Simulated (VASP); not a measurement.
# Si2Mo (MoSi2 type) (I4/mmm) in VASP: notebook

Si2Mo (MoSi2 type) is run at these levels: PBE; tasks: single point.

All numbers are computed with VASP 6.6.1; they aren't measurements. Logs are shortened: lines on timing, memory, paths and dates and some standing lists are left out, and cuts for length are marked.

## Step 1: The cell of the first run

The structure is tetragonal, space group I4/mmm (No. 139). Conventional cell: a = 3.073 Å, b = 3.073 Å, c = 7.594 Å, α = 90.00°, β = 90.00°, γ = 90.00°. Mo (site symmetry 4/mmm) has 10 Si at 2.51 to 2.53 Å and 4 Mo at 3.07 Å within 3.3 Å. Within 3.3 Å of Si (site symmetry 4mm) lie 5 Mo at 2.51 to 2.53 Å and 9 Si at 2.51 to 3.07 Å.

## Step 2: Single point, PBE (11.95 Å³/atom)

Contents of INCAR:

```
PREC = Accurate
ENCUT = 520
EDIFF = 1E-7
ISMEAR = -1
SIGMA = 0.1
LREAL = F
LASPH = T
NELM = 100
ALGO = Normal
ISIF = 2
LWAVE = F
LCHARG = T
GGA = PE
LELF = T
LVHAR = T
NBANDS = 18
```

Contents of KPOINTS:

```
Automatic mesh
0
Gamma
  14 14 14
```

Contents of POSCAR:

```
Si2Mo
1.0
   -1.5362803461      1.5362803461      3.7969013140
    1.5362803461     -1.5362803461      3.7969013140
    1.5362803461      1.5362803461     -3.7969013140
Mo Si
1 2
Direct
    0.0000000000      0.0000000000      0.0000000000
    0.3333415593      0.3333415593      0.0000000000
   -0.3333415593     -0.3333415593      0.0000000000
```

Potentials or basis: VASP PAW PBE potentials, release 64 (Mo_sv, Si).

Command:

```console
$ cat potpaw_PBE.64/Mo_sv/POTCAR potpaw_PBE.64/Si/POTCAR > POTCAR
$ mpirun -np 1 vasp_std > vasp.out
```

OUTCAR:

```text
PREC = Accurate
   ENCUT = 520
   EDIFF = 1E-7
   ISMEAR = -1
   LREAL = F
   LASPH = T
   NELM = 100
   ISIF = 2
   GGA = PE

 ion  position               nearest neighbor table
   1  0.000  0.000  0.000-   3 2.51   2 2.51   3 2.51   2 2.51   3 2.51   2 2.51   2 2.51   3 2.51
                             2 2.53   3 2.53
   2  0.333  0.333  0.000-   1 2.51   1 2.51   1 2.51   1 2.51   3 2.51   3 2.51   3 2.51   3 2.51
                             3 2.53   1 2.53
   3  0.667  0.667  0.000-   1 2.51   1 2.51   1 2.51   1 2.51   2 2.51   2 2.51   2 2.51   2 2.51
                             2 2.53   1 2.53

  LATTYP: Found a body centered tetragonal cell.
 ALAT       =     3.0725606922
 C/A-ratio  =     2.4714898707

  Lattice vectors:

 A1 = (  -1.5362803461,   1.5362803461,   3.7969013140)
 A2 = (   1.5362803461,  -1.5362803461,   3.7969013140)
 A3 = (   1.5362803461,   1.5362803461,  -3.7969013140)

Analysis of symmetry for initial positions (statically):
=====================================================================
 Subroutine PRICEL returns:
 Original cell was already a primitive cell.

 Routine SETGRP: Setting up the symmetry group for a
 body centered tetragonal supercell.

 Subroutine GETGRP returns: Found 16 space group operations
 (whereof 16 operations were pure point group operations)
 out of a pool of 16 trial point group operations.

The static configuration has the point symmetry D_4h.

Analysis of symmetry for dynamics (positions and initial velocities):
=====================================================================
 Subroutine PRICEL returns:
 Original cell was already a primitive cell.

 Routine SETGRP: Setting up the symmetry group for a
 body centered tetragonal supercell.

 Subroutine GETGRP returns: Found 16 space group operations
 (whereof 16 operations were pure point group operations)
 out of a pool of 16 trial point group operations.

The dynamic configuration has the point symmetry D_4h.

 Subroutine INISYM returns: Found 16 space group operations
 (whereof 16 operations are pure point group operations),
 and found     1 'primitive' translations

----------------------------------------------------------------------------------------

                                     Primitive cell

  volume of cell :      35.8451

  direct lattice vectors                    reciprocal lattice vectors
    -1.536280346  1.536280346  3.796901314     0.000000000  0.325461431  0.131686330
     1.536280346 -1.536280346  3.796901314     0.325461431  0.000000000  0.131686330
     1.536280346  1.536280346 -3.796901314     0.325461431  0.325461431  0.000000000

  length of vectors
     4.374559886  4.374559886  4.374559886     0.351093197  0.351093197  0.460271970

  position of ions in fractional coordinates (direct lattice)
     0.000000000  0.000000000  0.000000000
     0.333341559  0.333341559  0.000000000
     0.666658441  0.666658441  0.000000000

  ion indices of the primitive-cell ions
   primitive index   ion index
                 1           1
                 2           2
                 3           3

----------------------------------------------------------------------------------------

 KPOINTS: Automatic mesh

Automatic generation of k-mesh.
 Grid dimensions read from file:
 generate k-points for:   14   14   14

 Generating k-lattice:

  Cartesian coordinates                     Fractional coordinates (reciprocal lattice)
     0.000000000  0.023247245  0.009406166     0.071428571  0.000000000  0.000000000
     0.023247245  0.000000000  0.009406166     0.000000000  0.071428571  0.000000000
     0.023247245  0.023247245  0.000000000     0.000000000  0.000000000  0.071428571

  Length of vectors
     0.025078085  0.025078085  0.032876569

  Shift w.r.t. Gamma in fractional coordinates (k-lattice)
     0.000000000  0.000000000  0.000000000

 Subroutine IBZKPT returns following result:
 ===========================================

 Found    244 irreducible k-points:

 Following reciprocal coordinates:
            Coordinates               Weight
  0.000000  0.000000  0.000000      1.000000
  0.071429  0.000000  0.000000      8.000000
  0.142857  0.000000  0.000000      8.000000
  0.214286  0.000000  0.000000      8.000000
  0.285714  0.000000  0.000000      8.000000
  0.357143 -0.000000  0.000000      8.000000
[... 16 lines left out ...]
  0.214286  0.142857  0.000000     16.000000
  0.285714  0.142857  0.000000     16.000000
 [... further k-points ...]
   k-points           NKPTS =    244   k-points in BZ     NKDIM =    244   number of bands    NBANDS=     18
   number of dos      NEDOS =    301   number of ions     NIONS =      3
   total plane-waves  NPLWV =  46656
   dimension x,y,z NGX =    36 NGY =   36 NGZ =   36
   dimension x,y,z NGXF=    72 NGYF=   72 NGZF=   72
   ions per type =               1   2
   NGX,Y,Z   is equivalent  to a cutoff of  13.68, 13.68, 13.68 a.u.
   NGXF,Y,Z  is equivalent  to a cutoff of  27.36, 27.36, 27.36 a.u.
 SYSTEM =  unknown system
   PREC   = accura    normal or accurate (medium, high low for compatibility)
   ISTART =      0    job   : 0-new  1-cont  2-samecut
   ICHARG =      2    charge: 1-file 2-atom 10-const
   ISPIN  =      1    spin polarized calculation?
   LNONCOLLINEAR =      F non collinear calculations
   LSORBIT =      F    spin-orbit coupling
   LASPH  =      T    aspherical Exc in radial PAW
   ENCUT  =  520.0 eV  38.22 Ry    6.18 a.u.   8.13  8.13  8.13*2*pi/ulx,y,z
   NELM   =    100;   NELMIN=  2; NELMDL= -5     # of ELM steps
   EDIFF  = 0.1E-06   stopping-criterion for ELM
   LREAL  =      F    real-space projection
   EDIFFG = 0.1E-05   stopping-criterion for IOM
   NSW    =      0    number of steps for IOM
   IBRION =     -1    ionic relax: 0-MD 1-quasi-New 2-CG
   NFREE  =      0    steps in history (QN), initial steepest desc. (CG)
   ISIF   =      2    stress and relaxation
   ISYM   =      2    0-nonsym 1-usesym 2-fastsym
   POTIM  = 0.5000    time-step for ionic-motion
   TEBEG  =    0.0;   TEEND  =   0.0 temperature during run
   PSTRESS=    0.0 pullay stress
   NELECT =      22.0000    total number of electrons
   NUPDOWN=      -1.0000    fix difference up-down
   EMIN   =  10.00;   EMAX   =-10.00  energy-range for DOS
   EFERMI =   0.00;   METHOD = LEGACY
   ISMEAR =    -1;   SIGMA  =   0.10  broadening in eV -4-tet -1-fermi 0-gaus
   EFERMI_NEDOS =   21; number of points for ismear=-14 and -15
   IALGO  =     38    algorithm
   IMIX   =      4    mixing-type and parameters
     AMIX     =   0.40;   BMIX     =  1.00
     AMIX_MAG =   1.60;   BMIX_MAG =  1.00
  volume/ion in A,a.u.               =      11.95        80.63
  Fermi-wavevector in a.u.,A,eV,Ry     =   1.391251  2.629084 26.335174  1.935581
  Thomas-Fermi vector in A             =   2.515108
   LORBIT       =      0    0 simple, 1 ext, 2 COOP (PROOUT), +10 PAW based schemes
   GGA     = PE    functional components
   LHFCALC =     F    Hartree Fock is set to
   AEXX    =    0.0000 exact exchange contribution
   IVDW    =     0    specifies the selected vdW correction
   LEPSILON=     F    determine dielectric tensor
   LRPA    =     F    only Hartree local field effects (RPA)
 non-spin polarized calculation
  energy-cutoff  :      520.00
  volume of cell :       35.85
 maximum number of plane-waves:       976
 NGX is ok and might be reduce to    36

 number of electron      22.0000001 magnetization

 Free energy of the ion-electron system (eV)
  ---------------------------------------------------
  ext. energy  EPLUGINS =         0.00000000
  ---------------------------------------------------
  free energy    TOTEN  =       -22.78734482 eV

  energy without entropy =      -22.77855454  energy(sigma->0) =      -22.78294968

 E-fermi :  14.0825     XC(G=0): -12.9878

 val. band max:       14.0792891469   @ k =  -0.4286   0.5000   0.2857
 cond. band min:      14.1129359350   @ k =  -0.4286  -0.4286   0.2857
 fundamental gap:      0.0336467880
 Fermi energy:        14.0824603318

 k-point     1 :       0.0000    0.0000    0.0000
  band No.  band energies     occupation
      1     -46.4992      2.00000
      2     -20.7588      2.00000
      3     -20.5782      2.00000
      4     -20.5782      2.00000
      5      -0.2931      2.00000
      6       6.9685      2.00000
[... 10 lines left out ...]
     17      19.8218      0.00000
     18      19.8218      0.00000

 k-point     2 :       0.0714    0.0000    0.0000
  band No.  band energies     occupation
      1     -46.4976      2.00000
      2     -20.7572      2.00000
      3     -20.5989      2.00000
      4     -20.5763      2.00000
      5      -0.1895      2.00000
      6       6.9988      2.00000
[... 10 lines left out ...]
     17      19.8999      0.00000
     18      20.4043      0.00000

 k-point     3 :       0.1429    0.0000    0.0000
  band No.  band energies     occupation
      1     -46.4930      2.00000
      2     -20.7529      2.00000
      3     -20.6565      2.00000
      4     -20.5709      2.00000
      5       0.1165      2.00000
      6       7.0571      2.00000
[... 10 lines left out ...]
     17      20.3974      0.00000
     18      21.5555      0.00000

 k-point     4 :       0.2143    0.0000    0.0000
  band No.  band energies     occupation
      1     -46.4864      2.00000
      2     -20.7483      2.00000
      3     -20.7370      2.00000
      4     -20.5631      2.00000
      5       0.6104      2.00000
      6       6.9982      2.00000
[... 375 lines left out ...]
      4     -20.6430      2.00000
      5       0.6200      2.00000
      6       6.7277      2.00000
[... 10 lines left out ...]
     17      21.4555      0.00000
     18      21.7177      0.00000

 k-point    23 :       0.2143    0.1429    0.0000
  band No.  band energies     occupation
      1     -46.4802      2.00000
      2     -20.7457      2.00000
      3     -20.7280      2.00000
      4     -20.6389      2.00000
      5       1.1378      2.00000
      6       6.5685      2.00000
[... 10 lines left out ...]
     17      21.2653      0.00000
     18      22.8613      0.00000

 k-point    24 :       0.2857    0.1429    0.0000
  band No.  band energies     occupation
      1     -46.4730      2.00000
      2     -20.8191      2.00000
      3     -20.7354      2.00000
      4     -20.6292      2.00000
      5       1.8000      2.00000
      6       6.2714      2.00000
[... 10 lines left out ...]
     17      21.8968      0.00000
     18      23.2035      0.00000

 [... further k-points ...]
[... 5 lines left out ...]
  --------------------------------------------------------------------------------------
  -------------------------------------------------------------------------------------
  Total        7.7989553      7.7989553      7.7937557      0.0000000      0.0000000      0.0000000
  in kB      348.5914751    348.5914751    348.3590670      0.0000000      0.0000000      0.0000000
  external PRESSURE =     348.5140057 kB  Pullay stress =       0.0000000 kB

 VOLUME and BASIS-vectors are now :
 -----------------------------------------------------------------------------
  energy-cutoff  :      520.00
  volume of cell :       35.85
      direct lattice vectors                 reciprocal lattice vectors
    -1.536280346  1.536280346  3.796901314     0.000000000  0.325461431  0.131686330
     1.536280346 -1.536280346  3.796901314     0.325461431  0.000000000  0.131686330
     1.536280346  1.536280346 -3.796901314     0.325461431  0.325461431  0.000000000

 POSITION                                       TOTAL-FORCE (eV/Angst)
 -----------------------------------------------------------------------------------
      0.00000      0.00000      0.00000        -0.000000     -0.000000      0.000000
      0.00000      0.00000      2.53133         0.000000      0.000000     -0.008048
      0.00000      0.00000      5.06247         0.000000      0.000000      0.008048
 -----------------------------------------------------------------------------------
    total drift:                               -0.000000      0.000000      0.000000

  FREE ENERGIE OF THE ION-ELECTRON SYSTEM (eV)
  ---------------------------------------------------
  free  energy   TOTEN  =       -22.7873448181 eV

  energy  without entropy=      -22.7785545448  energy(sigma->0) =      -22.78294968
```

Run time: 2.3 min. Hardware: 1 thread of Intel Xeon 6975P-C (Granite Rapids), shared host; peak memory 0.3 GiB.

What came out:

| Quantity | Value |
| --- | --- |
| Free energy | -22.7873 eV |
| Pressure | 34.9 GPa |
| Largest force | 0.008 eV/Å |
| Band gap on the k mesh | zero (bands 11 and 12 overlap by 1.07 eV) |

Forces on the atoms (eV/Å):
```
Mo   0.000  0.000  0.000
Si   0.000  0.000 -0.008
Si   0.000  0.000  0.008
```

Levels at points of the mesh, in eV from the Fermi level:
| k point | band 8 | band 9 | band 10 | band 11 | band 12 | band 13 | band 14 | band 15 |
| --- | --- | --- | --- | --- | --- | --- | --- | --- |
| (0.00, 0.00, 0.00) | -3.36 | -2.95 | -2.95 | 0.50 | 2.69 | 3.92 | 4.04 | 4.04 |
| (0.50, 0.00, 0.00) | -4.80 | -3.04 | -2.84 | -0.65 | 2.73 | 3.30 | 4.44 | 4.96 |
| (0.50, 0.50, 0.00) | -5.20 | -4.92 | -3.60 | -1.09 | 2.81 | 3.29 | 3.47 | 3.57 |
| (0.50, 0.50, 0.50) | -2.62 | -0.69 | -0.69 | -0.44 | -0.44 | 0.67 | 5.03 | 5.98 |

Caveat: the cell stands under pressure.

## Step 3: Single point, PBE (12.76 Å³/atom)

This run uses another cell than the first one, of 12.76 Å³/atom.

Contents of INCAR:

```
SYSTEM = Si2Mo
PREC     = Accurate       ! precision mode
ENCUT    = 520            ! plane-wave cutoff, eV
EDIFF    = 1E-7           ! SCF threshold, eV
ISMEAR   = -1             ! smearing method
SIGMA    = 0.1            ! smearing width, eV
LREAL    = .False.        ! projectors in reciprocal space
LASPH    = .True.         ! aspherical terms in the spheres
NELM     = 80             ! most SCF steps
ALGO     = Normal         ! electronic algorithm
ISIF     = 2              ! what is computed and relaxed
LWAVE    = .False.        ! write WAVECAR
LCHARG   = .False.        ! write CHGCAR
GGA      = PE             ! functional
NBANDS   = 18             ! bands
```

Contents of KPOINTS:

```
regular mesh
0
Gamma
  14 14 14
  0 0 0
```

Contents of POSCAR:

```
Si2Mo
1.0
   -1.5731428970      1.5731428970      3.8679343357
    1.5731428970     -1.5731428970      3.8679343357
    1.5731428970      1.5731428970     -3.8679343357
Mo Si
1 2
Direct
    0.0000000000      0.0000000000      0.0000000000
    0.3341729077      0.3341729077      0.0000000000
   -0.3341729077     -0.3341729077      0.0000000000
```

Potentials or basis: VASP PAW PBE potentials, release 64 (Mo_sv, Si).

Command:

```console
$ cat potpaw_PBE.64/Mo_sv/POTCAR potpaw_PBE.64/Si/POTCAR > POTCAR
$ mpirun -np 1 vasp_std > vasp.out
```

Run time: 2.1 min. Hardware: 1 thread of Intel Xeon 6975P-C (Granite Rapids), shared host; peak memory 0.31 GiB.

It converged, with:

| Item | Value |
| --- | --- |
| Free energy | -23.1576 eV |
| Pressure | 14.7 GPa |
| Largest force | 0.006 eV/Å |
| Band gap on the k mesh | zero (bands 11 and 12 overlap by 1.02 eV) |

Forces on the atoms (eV/Å):
```
Mo   0.000  0.000  0.000
Si   0.000  0.000 -0.006
Si   0.000  0.000  0.006
```

Levels at points of the mesh, in eV from the Fermi level:
| k point | band 8 | band 9 | band 10 | band 11 | band 12 | band 13 | band 14 | band 15 |
| --- | --- | --- | --- | --- | --- | --- | --- | --- |
| (0.00, 0.00, 0.00) | -3.28 | -2.76 | -2.76 | 0.43 | 2.98 | 3.46 | 3.74 | 3.74 |
| (0.50, 0.00, 0.00) | -4.63 | -2.76 | -2.68 | -0.56 | 2.45 | 3.18 | 4.33 | 4.44 |
| (0.50, 0.50, 0.00) | -5.21 | -4.64 | -3.27 | -1.17 | 2.52 | 2.96 | 3.27 | 3.44 |
| (0.50, 0.50, 0.50) | -2.37 | -0.62 | -0.62 | -0.47 | -0.47 | 0.57 | 4.86 | 5.74 |

Caveat: the cell stands under pressure.

## Step 4: Single point, PBE (13.58 Å³/atom)

This run uses another cell than the first one, of 13.58 Å³/atom.

Contents of INCAR:

```
PREC = Accurate
ENCUT = 520
EDIFF = 1E-7
ISMEAR = -1
SIGMA = 0.1
LREAL = F
LASPH = T
NELM = 80
ALGO = Normal
ISIF = 2
LWAVE = F
LCHARG = T
GGA = PE
LELF = T
LVHAR = T
NBANDS = 18
```

Contents of KPOINTS:

```
Automatic mesh
0
Gamma
  14 14 14
```

Contents of POSCAR:

```
Si2Mo
1.0
   -1.6082561670      1.6082561670      3.9371062545
    1.6082561670     -1.6082561670      3.9371062545
    1.6082561670      1.6082561670     -3.9371062545
Mo Si
1 2
Direct
    0.0000000000      0.0000000000      0.0000000000
    0.3350632500      0.3350632500      0.0000000000
   -0.3350632500     -0.3350632500      0.0000000000
```

Command:

```console
$ cat potpaw_PBE.64/Mo_sv/POTCAR potpaw_PBE.64/Si/POTCAR > POTCAR
$ mpirun -np 1 vasp_std > vasp.out
```

Run time: 2.2 min. Hardware: 1 thread of Intel Xeon 6975P-C (Granite Rapids), shared host; peak memory 0.33 GiB.

The run converged. Its results:

```yaml
Free_energy: -23.2659 eV
Pressure: 0.2 GPa
Largest_force: 0.004 eV/Å
Band_gap_on_the_k_mesh: zero (bands 11 and 12 overlap by 0.95 eV)
```

Forces on the atoms (eV/Å):
```
Mo   0.000  0.000  0.000
Si   0.000  0.000 -0.004
Si   0.000  0.000  0.004
```

Levels at points of the mesh, in eV from the Fermi level:
```csv
k point,band 8,band 9,band 10,band 11,band 12,band 13,band 14,band 15
"(0.00, 0.00, 0.00)",-2.98,-2.58,-2.58,0.36,3.08,3.25,3.48,3.48
"(0.50, 0.00, 0.00)",-4.45,-2.54,-2.52,-0.49,2.22,3.08,3.97,4.17
"(0.50, 0.50, 0.00)",-5.20,-4.38,-2.99,-1.21,2.27,2.68,3.10,3.31
"(0.50, 0.50, 0.50)",-2.15,-0.56,-0.56,-0.48,-0.48,0.50,4.69,4.99
```

## Step 5: Summary

| cell | gap on the mesh (eV) | pressure (GPa) | largest force (eV/Å) |
| --- | --- | --- | --- |
| a = 4.375 Å, angles 138.9, 138.9, 59.6°, 3 atoms, atomic positions A | none | 34.9 | 0.01 |
| a = 4.462 Å, angles 138.7, 138.7, 59.8°, 3 atoms, atomic positions B | none | 14.7 | 0.01 |
| a = 4.547 Å, angles 138.6, 138.6, 60.0°, 3 atoms, atomic positions C | none | 0.2 | - |

Alike in all rows: task single point; level PBE; potentials or basis VASP PAW PBE potentials, release 64 (Mo_sv, Si); no spin polarisation; k mesh 14 × 14 × 14; cutoff (eV) 520; smearing fermi-dirac 0.1 eV.

Caveats: the cell stands under pressure (at least some runs).

Absolute energies hang on the potentials; compare differences alone.

The gap in the log of VASP goes by the Fermi energy; the results here count the filled bands.